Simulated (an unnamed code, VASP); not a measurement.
# ZrS in VASP and in the unnamed code

```
Zr S
1.0
     0.00231    2.59023    2.57848
     2.57127    0.00471    2.57608
     2.60343    2.61999   -0.02745
Zr S
1 1
Direct
  0.96531 0.01044 0.99769
  0.52237 0.46937 0.48833
```

Change from the starting cell: all atoms moved at random (sigma 0.04 Å), cell strained at random (1 %).

Alike in both runs: task single point; functional r2SCAN; k mesh 10 × 10 × 10; occupations gaussian, width 0.1 eV; no spin polarisation.

```csv
,VASP,unnamed code
version,VASP 6.6.1,unnamed code
potentials or method,"VASP PAW PBE potentials, release 64 (Zr_sv, S), cutoff 520 eV","scalar-relativistic, plane waves, PAW"
valence electrons in the cell,18,18
```

```tsv
	VASP	unnamed code	unnamed code less VASP
gap on the k mesh at the Fermi level (eV)	none	none	-
pressure (GPa)	5.4	5.4	0.00
traceless stress, the component that is largest in VASP (GPa)	2.31	2.30	-0.009
rms of the force components (eV/Å)	0.700	0.698	-0.0026
```

VASP's potentials were made for PBE, not for r2SCAN. Atom by atom the forces differ by 0.003 eV/Å (rms over components). A gap of «none» marks a metal or a gap that the smearing closes.

How long it took:

|  | VASP | unnamed code |
| --- | --- | --- |
| wall time | not given | 32 s |
| run on | 1 core | 1 thread |
| processor | Intel Xeon Platinum 8375C (Ice Lake) | Intel Xeon Platinum 8559C (Emerald Rapids) |
| launch command | `mpirun -np 1 vasp_std > vasp.out` | `dft run input.yaml --threads 1 --pin off --max-ram 2560MiB --backend cpu --events-out ev --progress --plain --runs-dir out` |

Each run was timed once on a shared host, so it is rough. A time includes anything else that the run computed. The unnamed code was a development build.
